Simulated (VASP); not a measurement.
Wanted: the native input for a VASP 6.6.1 run.

```yaml
Task: single point
Functional: PBEsol
Potentials_or_basis: VASP PAW PBE potentials, release 64 (Ge_d)
Cutoff: 500 eV
k_mesh: 7 × 7 × 4
Occupations: methfessel-paxton, width 0.1 eV
Spin: no spin polarisation
Dipole_correction: no
Further_INCAR_settings: ALGO = Normal; EDIFF = 1e-06; NBANDS = 36
```

The structure of Ge lies in POSCAR:

```
Ge
1.0
    3.9975860000      0.0000000000      0.0000000000
   -1.9987930000      3.4620110000      0.0000000000
    0.0000000000      0.0000000000      6.5993780000
Ge
4
Direct
    0.6666666667      0.3333333333      0.0629010000
    0.3333333333      0.6666666667      0.5629010000
    0.6666666667      0.3333333333      0.4370990000
    0.3333333333      0.6666666667      0.9370990000
```

This isn't the form of Ge at room conditions, which is diamond.

These files were run (other wordings do the same):

INCAR

```
SYSTEM = Ge
PREC     = Accurate       ! precision mode
ENCUT    = 500            ! plane-wave cutoff, eV
EDIFF    = 1E-6           ! SCF threshold, eV
ISMEAR   = 1              ! smearing method
SIGMA    = 0.1            ! smearing width, eV
LREAL    = .False.        ! projectors in reciprocal space
LASPH    = .True.         ! aspherical terms in the spheres
NELM     = 120            ! most SCF steps
ALGO     = Normal         ! electronic algorithm
ISIF     = 2              ! what is computed and relaxed
LWAVE    = .False.        ! write WAVECAR
LCHARG   = .False.        ! write CHGCAR
GGA      = PS             ! functional
NBANDS   = 36             ! bands
GGA_COMPAT= .False.
```

KPOINTS

```
regular mesh
0
Gamma
  7 7 4
  0 0 0
```

Potentials or basis: VASP PAW PBE potentials, release 64 (Ge_d).

Run with:

```bash
$ cat potpaw_PBE.64/Ge_d/POTCAR > POTCAR
$ mpirun -np 1 vasp_std > vasp.out
```

Results of the run:

```yaml
Pressure: -0.1 GPa
Largest_force: 0.009 eV/Å
Band_gap_on_the_k_mesh: 0.10 eV (least direct gap 0.16 eV)
```

Caveat: the PAW data sets were made with another functional, which shifts forces and pressure a little.

Run time: 51 s on 1 thread of Intel(R) Xeon(R) Processor (Emerald Rapids), on a shared host, peak memory 0.22 GiB.
